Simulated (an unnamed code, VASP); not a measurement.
Two plane-wave programs on BaTiO3

```xyz
5
Lattice="3.9303 -0.0091 0.0265 -0.0091 4.0619 0.0184 0.0279 0.0193 4.1379" Properties=species:S:1:pos:R:3 pbc="T T T"
Ba    0.0109    0.0392    4.0801
Ti    1.9162    1.9899    1.9361
O     1.9923    2.0390    0.2122
O     1.9887   -0.0039    2.1536
O     0.0441    2.0637    2.1458
```

Change from the starting cell: all atoms moved at random (sigma 0.03 Å a component), cell strained at random (sigma 0.01).

Alike in both runs: task single point; functional PBE; k mesh 8 × 8 × 6; occupations gaussian, width 0.05 eV; no spin polarisation.

|  | VASP | unnamed code |
| --- | --- | --- |
| version | VASP 6.6.1 | unnamed code |
| potentials or method | VASP PAW PBE potentials, release 64 (Ba_sv, Ti_sv, O) | scalar-relativistic, plane waves, PAW |
| plane-wave cutoff (eV) | 520 | 420 |
| valence electrons in the cell | 40 | 40 |

VASP gave:

```
gap on the k mesh at the Fermi level (eV)                     : 2.08
least direct gap on the mesh (eV)                             : 2.65
pressure (GPa)                                                : 6.3
traceless stress, the component that is largest in VASP (GPa) : -6.04
rms of the force components (eV/Å)                            : 0.677
```

Q: Estimate the unnamed code's values.

A: gap on the k mesh at the Fermi level (eV): 2.14; least direct gap on the mesh (eV): 2.69; pressure (GPa): 4.7; traceless stress, the component that is largest in VASP (GPa): -5.82; rms of the force components (eV/Å): 0.630.

Atom by atom the forces differ by 0.053 eV/Å (rms over components).

Spin-orbit coupling is off throughout.

Cost of the runs:

- unnamed code: 14 s of wall time on 2 threads of an Arm Neoverse V2, started by `dft run input.yaml --threads 2 --pin off --max-ram 5120MiB --backend cpu --events-out ev --progress --plain --runs-dir out`.

Each run was timed once on a host shared with other jobs, which can slow it. A run may also have computed things that aren't shown. The unnamed code was a development build.
